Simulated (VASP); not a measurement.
A run of VASP 6.6.1:

The input INCAR:

```
  ALGO = Normal
  EDIFF = 1E-6
  ENCUT = 520
  GGA = PE
  ISIF = 2
  ISMEAR = 0
  LASPH = True
  LCHARG = False
  LREAL = False
  LWAVE = False
  NBANDS = 50
  NELM = 100
  PREC = Accurate
  SIGMA = 0.15
```

KPOINTS

```
k-points
0
Gamma
  12 12 5
```

POSCAR

```
SnO
1.0
   -3.8020000000      0.0000000000      0.0000000000
    0.0000000000     -3.8020000000      0.0000000000
    0.0000000000      0.0000000000      9.3720000000
Sn O
4 4
Direct
    0.0000000000      0.5000000000      0.8970749040
    0.0000000000      0.5000000000      0.3810697823
    0.5000000000      0.0000000000      0.1349353393
    0.5000000000      0.0000000000      0.6509404609
    0.0000000000      0.0000000000      0.7740076825
    0.0000000000      0.0000000000      0.2580025608
    0.5000000000      0.5000000000      0.7740076825
    0.5000000000      0.5000000000      0.2580025608
```

Potentials or basis: VASP PAW PBE potentials, release 64 (Sn_d, O).

Command:

```sh
$ cat potpaw_PBE.64/Sn_d/POTCAR potpaw_PBE.64/O/POTCAR > POTCAR
$ mpirun -np 1 vasp_std > vasp.out
```

Hardware: 1 thread of Intel Xeon 8259CL, on a shared host.

Task: How long does it take, and how much memory?

Result: Wall time 10 min on 1 thread of Intel Xeon 8259CL, with other jobs on the host, peak memory 0.5 GiB. Counts: scf iterations 16, k points 84.
